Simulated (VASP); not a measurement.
A run of VASP 6.6.1:

INCAR

```
SYSTEM = Si4N
  PREC = Accurate
  ENCUT = 600
  EDIFF = 1E-6
  ISMEAR = 0
  SIGMA = 0.2
  LREAL = .FALSE.
  LASPH = .TRUE.
  NELM = 120
  ALGO = Normal
  ISIF = 2
  LWAVE = .FALSE.
  LCHARG = .FALSE.
  GGA = PE
  NBANDS = 18
  GGA_COMPAT = .FALSE.
```

The input KPOINTS:

```
Automatic mesh
0
G
  5 5 5
  0 0 0
```

File POSCAR:

```
Si4N
1.0
   -2.3600628462      2.1009365210      4.1295565995
    2.3600628462     -2.1009365210      4.1295565995
    2.3600628462      2.1009365210     -4.1295565995
Si N
4 1
Direct
    0.5000000000      0.5000000000      0.0000000000
    0.2129856268      0.7129856268      0.5000000000
    0.7870143732      0.2870143732      0.5000000000
    0.5000000000      0.0000000000      0.5000000000
    0.0000000000      0.5000000000      0.5000000000
```

Potentials or basis: VASP PAW PBE potentials, release 64 (Si, N).

Run with:

```bash
$ cat potpaw_PBE.64/Si/POTCAR potpaw_PBE.64/N/POTCAR > POTCAR
$ mpirun -np 1 vasp_std > vasp.out
```

Hardware: 1 thread of Intel Xeon 8481C, with other jobs on the host.

Task: How long does it take, and how much memory?

Result: Wall time 55 s on 1 thread of Intel Xeon 8481C, with other jobs on the host, peak memory 0.26 GiB. Counts: scf iterations 13, k points 27.
